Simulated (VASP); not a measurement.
# Ti9C in VASP: single point with PBE

Aim: the single point of Ti9C with PBE.

All numbers are computed with VASP 6.6.1; they aren't measurements. Logs are shortened: lines on timing, memory, paths and dates and some standing lists are left out, and cuts for length are marked.

### 1 The cell of the first run

The cell holds a slab with vacuum, 10 atoms: a = 2.832 Å, b = 7.932 Å, c = 19.927 Å, α = 90.00°, β = 90.00°, γ = 90.00°.

### 2 Single point, PBE

Contents of INCAR:

```
  PREC = Accurate
  ENCUT = 520
  EDIFF = 1E-6
  ISMEAR = 0
  SIGMA = 0.1
  LREAL = False
  LASPH = True
  NELM = 80
  ALGO = Normal
  ISIF = 2
  LWAVE = False
  LCHARG = False
  LDIPOL = True
  IDIPOL = 3
  DIPOL = 0.5 0.5 0.327
  GGA = PE
  NBANDS = 67
```

Contents of KPOINTS:

```
regular mesh
0
Gamma
  9 4 1
```

Contents of POSCAR:

```
Ti9C
1.0
    2.8319727881      0.0000000000      0.0000000000
    0.0000000000      7.9316622551      0.0000000000
    0.0000000000      0.0000000000     19.9268841162
Ti C
9 1
Direct
    0.0000000000      0.5000000000      0.2007338416
    0.5000000000      0.1666666667      0.2007338416
    0.5000000000      0.8333333333      0.2007338416
    0.0000000000      0.0000000000      0.3122110455
    0.5000000000      0.6684928875      0.3108725352
    0.5000000000      0.3315071125      0.3108725352
    0.0000000000      0.4780404607      0.4234290166
    0.5000000000      0.1067228188      0.4346517150
    0.5000000000      0.8115131654      0.4220068701
    0.5000000000      0.3333030960      0.4551662841
```

Potentials or basis: VASP PAW PBE potentials, release 64 (Ti_sv, C).

Run with:

```sh
$ cat potpaw_PBE.64/Ti_sv/POTCAR potpaw_PBE.64/C/POTCAR > POTCAR
$ mpirun -np 1 vasp_std > vasp.out
```

OUTCAR:

```text
PREC = Accurate
   ENCUT = 520
   EDIFF = 1E-6
   ISMEAR = 0
   LREAL = False
   LASPH = True
   NELM = 80
   ISIF = 2
   GGA = PE

 ion  position               nearest neighbor table
   1  0.000  0.500  0.201-
   2  0.500  0.167  0.201-   6 2.55   3 2.64
   3  0.500  0.833  0.201-   5 2.55   2 2.64
   4  0.000  0.000  0.312-
   5  0.500  0.668  0.311-   9 2.49   3 2.55   6 2.67
   6  0.500  0.332  0.311-   2 2.55   5 2.67   7 2.90   7 2.90
   7  0.000  0.478  0.423-  10 1.93  10 1.93   6 2.90   6 2.90
   8  0.500  0.107  0.435-  10 1.84   9 2.36
   9  0.500  0.812  0.422-   8 2.36   5 2.49
  10  0.500  0.333  0.455-   8 1.84   7 1.93   7 1.93

  LATTYP: Found a simple orthorhombic cell.
 ALAT       =     2.8319727881
 B/A-ratio  =     2.8007551091
 C/A-ratio  =     7.0363967479

  Lattice vectors:

 A1 = (   2.8319727881,   0.0000000000,   0.0000000000)
 A2 = (   0.0000000000,   7.9316622551,   0.0000000000)
 A3 = (   0.0000000000,   0.0000000000,  19.9268841162)

Analysis of symmetry for initial positions (statically):
=====================================================================
 Subroutine PRICEL returns:
 Original cell was already a primitive cell.

 Routine SETGRP: Setting up the symmetry group for a
 simple orthorhombic supercell.

 Subroutine GETGRP returns: Found  2 space group operations
 (whereof  2 operations were pure point group operations)
 out of a pool of  8 trial point group operations.

The static configuration has the point symmetry C_1h.

Analysis of symmetry for dynamics (positions and initial velocities):
=====================================================================
 Subroutine PRICEL returns:
 Original cell was already a primitive cell.

 Routine SETGRP: Setting up the symmetry group for a
 simple orthorhombic supercell.

 Subroutine GETGRP returns: Found  2 space group operations
 (whereof  2 operations were pure point group operations)
 out of a pool of  8 trial point group operations.

The dynamic configuration has the point symmetry C_1h.

 Subroutine INISYM returns: Found  2 space group operations
 (whereof  2 operations are pure point group operations),
 and found     1 'primitive' translations

----------------------------------------------------------------------------------------

                                     Primitive cell

  volume of cell :     447.6027

  direct lattice vectors                    reciprocal lattice vectors
     2.831972788  0.000000000  0.000000000     0.353110738  0.000000000  0.000000000
     0.000000000  7.931662255  0.000000000     0.000000000  0.126076977  0.000000000
     0.000000000  0.000000000 19.926884116     0.000000000  0.000000000  0.050183460

  length of vectors
     2.831972788  7.931662255 19.926884116     0.353110738  0.126076977  0.050183460

  position of ions in fractional coordinates (direct lattice)
     0.000000000  0.500000000  0.200733842
     0.500000000  0.166666667  0.200733842
     0.500000000  0.833333333  0.200733842
     0.000000000  0.000000000  0.312211045
     0.500000000  0.668492888  0.310872535
     0.500000000  0.331507112  0.310872535
     0.000000000  0.478040461  0.423429017
     0.500000000  0.106722819  0.434651715
     0.500000000  0.811513165  0.422006870
     0.500000000  0.333303096  0.455166284

  ion indices of the primitive-cell ions
   primitive index   ion index
                 1           1
                 2           2
                 3           3
                 4           4
                 5           5
                 6           6
                 7           7
                 8           8
                 9           9
                10          10

----------------------------------------------------------------------------------------

 KPOINTS: regular mesh

Automatic generation of k-mesh.
 Grid dimensions read from file:
 generate k-points for:    9    4    1

 Generating k-lattice:

  Cartesian coordinates                     Fractional coordinates (reciprocal lattice)
     0.039234526  0.000000000  0.000000000     0.111111111  0.000000000  0.000000000
     0.000000000  0.031519244  0.000000000     0.000000000  0.250000000  0.000000000
     0.000000000  0.000000000  0.050183460     0.000000000  0.000000000  1.000000000

  Length of vectors
     0.039234526  0.031519244  0.050183460

  Shift w.r.t. Gamma in fractional coordinates (k-lattice)
     0.000000000  0.000000000  0.000000000

 Subroutine IBZKPT returns following result:
 ===========================================

 Found     15 irreducible k-points:

 Following reciprocal coordinates:
            Coordinates               Weight
  0.000000  0.000000  0.000000      1.000000
  0.111111  0.000000  0.000000      2.000000
  0.222222  0.000000  0.000000      2.000000
  0.333333  0.000000  0.000000      2.000000
  0.444444  0.000000  0.000000      2.000000
  0.000000  0.250000  0.000000      2.000000
  0.111111  0.250000  0.000000      4.000000
  0.222222  0.250000  0.000000      4.000000
  0.333333  0.250000  0.000000      4.000000
  0.444444  0.250000  0.000000      4.000000
  0.000000  0.500000  0.000000      1.000000
  0.111111  0.500000  0.000000      2.000000
  0.222222  0.500000  0.000000      2.000000
  0.333333  0.500000  0.000000      2.000000
  0.444444  0.500000  0.000000      2.000000
   k-points           NKPTS =     15   k-points in BZ     NKDIM =     15   number of bands    NBANDS=     67
   number of dos      NEDOS =    301   number of ions     NIONS =     10
   total plane-waves  NPLWV = 216000
   dimension x,y,z NGX =    24 NGY =   60 NGZ =  150
   dimension x,y,z NGXF=    48 NGYF=  120 NGZF=  300
   ions per type =               9   1
   NGX,Y,Z   is equivalent  to a cutoff of  14.09, 12.58, 12.51 a.u.
   NGXF,Y,Z  is equivalent  to a cutoff of  28.18, 25.15, 25.03 a.u.
 SYSTEM =  unknown system
   PREC   = accura    normal or accurate (medium, high low for compatibility)
   ISTART =      0    job   : 0-new  1-cont  2-samecut
   ICHARG =      2    charge: 1-file 2-atom 10-const
   ISPIN  =      1    spin polarized calculation?
   LNONCOLLINEAR =      F non collinear calculations
   LSORBIT =      F    spin-orbit coupling
   LASPH  =      T    aspherical Exc in radial PAW
   ENCUT  =  520.0 eV  38.22 Ry    6.18 a.u.   5.27 14.75 37.05*2*pi/ulx,y,z
   NELM   =     80;   NELMIN=  2; NELMDL= -5     # of ELM steps
   EDIFF  = 0.1E-05   stopping-criterion for ELM
   LREAL  =      F    real-space projection
   EDIFFG = 0.1E-04   stopping-criterion for IOM
   NSW    =      0    number of steps for IOM
   IBRION =     -1    ionic relax: 0-MD 1-quasi-New 2-CG
   NFREE  =      0    steps in history (QN), initial steepest desc. (CG)
   ISIF   =      2    stress and relaxation
   ISYM   =      2    0-nonsym 1-usesym 2-fastsym
   POTIM  = 0.5000    time-step for ionic-motion
   TEBEG  =    0.0;   TEEND  =   0.0 temperature during run
   PSTRESS=    0.0 pullay stress
   NELECT =     112.0000    total number of electrons
   NUPDOWN=      -1.0000    fix difference up-down
   EMIN   =  10.00;   EMAX   =-10.00  energy-range for DOS
   EFERMI =   0.00;   METHOD = LEGACY
   ISMEAR =     0;   SIGMA  =   0.10  broadening in eV -4-tet -1-fermi 0-gaus
   EFERMI_NEDOS =   21; number of points for ismear=-14 and -15
   IALGO  =     38    algorithm
   IMIX   =      4    mixing-type and parameters
     AMIX     =   0.40;   BMIX     =  1.00
     AMIX_MAG =   1.60;   BMIX_MAG =  1.00
  volume/ion in A,a.u.               =      44.76       302.06
  Fermi-wavevector in a.u.,A,eV,Ry     =   1.031613  1.949465 14.479652  1.064224
  Thomas-Fermi vector in A             =   2.165769
   LORBIT       =      0    0 simple, 1 ext, 2 COOP (PROOUT), +10 PAW based schemes
   GGA     = PE    functional components
   LHFCALC =     F    Hartree Fock is set to
   AEXX    =    0.0000 exact exchange contribution
   IVDW    =     0    specifies the selected vdW correction
   LEPSILON=     F    determine dielectric tensor
   LRPA    =     F    only Hartree local field effects (RPA)
 non-spin polarized calculation
 Gauss-broadening in eV      SIGMA  =   0.10
  energy-cutoff  :      520.00
  volume of cell :      447.60
 maximum number of plane-waves:     12087
 NGX is ok and might be reduce to    24
   NGX = 11   NGY = 29   NGZ = 75

 dipolmoment           0.000000      0.000000     -0.647543 electrons x Angstroem

 number of electron     111.9999980 magnetization

 dipolmoment           0.000000      0.000000      0.042515 electrons x Angstroem

 Free energy of the ion-electron system (eV)
  ---------------------------------------------------
  ext. energy  EPLUGINS =         0.00000000
  ---------------------------------------------------
  free energy    TOTEN  =       -73.18501733 eV

  energy without entropy =      -73.09010354  energy(sigma->0) =      -73.13756044

 E-fermi :   0.1572     XC(G=0):  -5.0747

 val. band max:        0.1513941787   @ k =   0.1111   0.0000   0.0000
 cond. band min:       0.1659501130   @ k =   0.1111   0.0000   0.0000
 fundamental gap:      0.0145559342
 Fermi energy:         0.1571981246

 k-point     1 :       0.0000    0.0000    0.0000
  band No.  band energies     occupation
      1     -56.8074      2.00000
      2     -56.5587      2.00000
      3     -56.4974      2.00000
      4     -56.4931      2.00000
      5     -56.4575      2.00000
      6     -56.4304      2.00000
[... 59 lines left out ...]
     66       1.4390      0.00000
     67       1.4765      0.00000
[... 978 lines left out ...]
     66       1.5244      0.00000
     67       1.7449      0.00000

------------------------ aborting loop because EDIFF is reached ----------------------------------------

 vacuum level on the upper side and lower side of the slab       (xc-potential included)         0.076        -0.321

  FORCE on cell =-STRESS in cart. coord.  units (eV):
  Direction    XX          YY          ZZ          XY          YZ          ZX
  --------------------------------------------------------------------------------------
  -------------------------------------------------------------------------------------
  Total        3.8773054      2.9613859     -0.7946703      0.0000000      2.4948981      0.0000000
  in kB       13.8786717     10.6001719     -2.8444932      0.0000000      8.9303960      0.0000000
  external PRESSURE =       7.2114501 kB  Pullay stress =       0.0000000 kB

 VOLUME and BASIS-vectors are now :
 -----------------------------------------------------------------------------
  energy-cutoff  :      520.00
  volume of cell :      447.60
      direct lattice vectors                 reciprocal lattice vectors
     2.831972788  0.000000000  0.000000000     0.353110738  0.000000000  0.000000000
     0.000000000  7.931662255  0.000000000     0.000000000  0.126076977  0.000000000
     0.000000000  0.000000000 19.926884116     0.000000000  0.000000000  0.050183460

 POSITION                                       TOTAL-FORCE (eV/Angst)
 -----------------------------------------------------------------------------------
      0.00000      3.96583      4.00000         0.000000     -0.010408      0.361143
      1.41599      1.32194      4.00000         0.000000     -0.063307      0.083563
      1.41599      6.60972      4.00000         0.000000      0.072681     -0.139396
      0.00000      0.00000      6.22139         0.000000     -0.331965     -0.315055
      1.41599      5.30226      6.19472         0.000000     -0.498371     -0.138595
      1.41599      2.62940      6.19472         0.000000     -0.034942      0.182929
      0.00000      3.79166      8.43762         0.000000      0.044775     -0.034305
      1.41599      0.84649      8.66125         0.000000     -0.045303     -0.017163
      1.41599      6.43665      8.40928         0.000000     -0.029613     -0.022683
      1.41599      2.64365      9.07005         0.000000      0.896454      0.039562
 -----------------------------------------------------------------------------------
    total drift:                                0.000000     -0.000413      0.000668

  FREE ENERGIE OF THE ION-ELECTRON SYSTEM (eV)
  ---------------------------------------------------
  free  energy   TOTEN  =       -73.1850173302 eV

  energy  without entropy=      -73.0901035424  energy(sigma->0) =      -73.13756044

 vacuum level on the upper side and lower side of the slab         4.808         4.403
```

It took 23 min on 1 thread of AMD EPYC 7R43 (Zen 3), shared host; peak memory 0.6 GiB.

Results:

```yaml
Free_energy: -73.1850 eV
Largest_force: 0.897 eV/Å
Band_gap_on_the_k_mesh: zero (bands 56 and 57 overlap by 0.24 eV)
```

Forces on the atoms (eV/Å):
```
Ti   0.000 -0.010  0.361
Ti   0.000 -0.063  0.084
Ti   0.000  0.073 -0.139
Ti   0.000 -0.332 -0.315
Ti   0.000 -0.498 -0.139
Ti   0.000 -0.035  0.183
Ti   0.000  0.045 -0.034
Ti   0.000 -0.045 -0.017
Ti   0.000 -0.030 -0.023
C    0.000  0.896  0.040
```

Levels at points of the mesh, in eV from the Fermi level:
```csv
k point,band 52,band 53,band 54,band 55,band 56,band 57,band 58,band 59,band 60,band 61
"(0.00, 0.00, 0.00)",-0.47,-0.31,-0.27,-0.18,-0.07,-0.02,0.03,0.04,0.41,0.49
"(0.00, 0.50, 0.00)",-0.53,-0.39,-0.22,-0.08,-0.04,0.18,0.26,0.29,0.37,0.53
```
